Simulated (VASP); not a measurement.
Input of a VASP 6.6.1 run:

Contents of INCAR:

```
SYSTEM = NaBe2Se2
PREC = Accurate
ENCUT = 520
EDIFF = 1E-6
ISMEAR = -1
SIGMA = 0.05
LREAL = .FALSE.
LASPH = .TRUE.
NELM = 60
ALGO = Normal
ISIF = 2
LWAVE = .FALSE.
LCHARG = .FALSE.
GGA = RE
NBANDS = 20
```

KPOINTS

```
regular mesh
0
G
  6 6 3
  0 0 0
```

Contents of POSCAR:

```
NaBe2Se2
1.0
    3.7017118682      0.0000000000      0.0000000000
   -1.8508559341      3.2057765153      0.0000000000
    0.0000000000      0.0000000000      8.1191550303
Na Be Se
1 2 2
Direct
    0.0000000000      0.0000000000      0.5000000000
    0.3333333333      0.6666666667      0.1454364210
    0.3333333333      0.6666666667      0.8545635790
    0.6666666667      0.3333333333      0.2270881988
    0.6666666667      0.3333333333      0.7729118012
```

Potentials or basis: VASP PAW PBE potentials, release 64 (Na_pv, Be, Se).

Command:

```sh
$ cat potpaw_PBE.64/Na_pv/POTCAR potpaw_PBE.64/Be/POTCAR potpaw_PBE.64/Se/POTCAR > POTCAR
$ mpirun -np 1 vasp_std > vasp.out
```

Predict the largest force.

0.010 eV/Å.

Estimate the pressure.

0.1 GPa.

Forces on the atoms (eV/Å):
```
Na   0.000  0.000  0.000
Be   0.000  0.000 -0.008
Be   0.000  0.000  0.008
Se   0.000  0.000  0.010
Se   0.000  0.000 -0.010
```

Caveat: the PAW data sets were made with another functional, which shifts forces and pressure a little.

Time and hardware: the revPBE single point behind this (5 atoms in its input) took 17 s of wall time on one MPI rank of Intel Xeon Platinum 8488C (Sapphire Rapids). The host was shared with other jobs, which can slow a run.
